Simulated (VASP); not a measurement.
Wanted: the native input for a VASP 6.6.1 run.

```yaml
Task: single point
Functional: PBE
Dispersion: D3(BJ)
Potentials_or_basis: VASP PAW PBE potentials, release 64 (Se, Zr_sv)
Cutoff: 400 eV
k_mesh: 12 × 12 × 1
Occupations: gaussian, width 0.04 eV
Spin: no spin polarisation
Dipole_correction: yes
Further_INCAR_settings: ALGO = Normal; EDIFF = 1e-06; NBANDS = 19; NELMDL = -8
```

The structure of ZrSe2 lies in POSCAR:

```
ZrSe2
1.0
    3.7891930090      0.0000000000      0.0000000000
   -1.8945965045      3.2815374056      0.0000000000
    0.0000000000      0.0000000000     24.5400000000
Se Zr
2 1
Direct
    0.0000000000      0.0000000000      0.5600330604
    0.6666666667      0.3333333333      0.6885626572
    0.3333333333      0.6666666667      0.6242274389
```

The input as run:

INCAR

```
SYSTEM = ZrSe2
ALGO = Normal
DIPOL = 0.5 0.5 0.624
EDIFF = 1E-6
ENCUT = 400
GGA = PE
GGA_COMPAT = .False.
IDIPOL = 3
ISIF = 2
ISMEAR = 0
IVDW = 12
LASPH = .True.
LCHARG = .True.
LDIPOL = .True.
LELF = .True.
LREAL = .False.
LVACPOTAV = .True.
LVHAR = .True.
LWAVE = .False.
NBANDS = 19
NELM = 120
NELMDL = -8
PREC = Accurate
SIGMA = 0.04
```

KPOINTS

```
k-points
0
Gamma
  12 12 1
  0 0 0
```

Potentials or basis: VASP PAW PBE potentials, release 64 (Se, Zr_sv).

Launch:

```bash
$ cat potpaw_PBE.64/Se/POTCAR potpaw_PBE.64/Zr_sv/POTCAR > POTCAR
$ mpirun -np 1 vasp_std > vasp.out
```

It gave:

The largest force is 0.042 eV/Å and the band gap on the k mesh is 0.50 eV (least direct gap 1.12 eV). The dispersion energy per atom is -0.269 eV and the ionisation potential of the upper face is 5.61 eV.

Caveat: semilocal functionals underestimate gaps, and a narrow one can read as zero.

It took 3.1 min on 1 thread of Intel Xeon 8481C (shared host), peak memory 0.36 GiB.
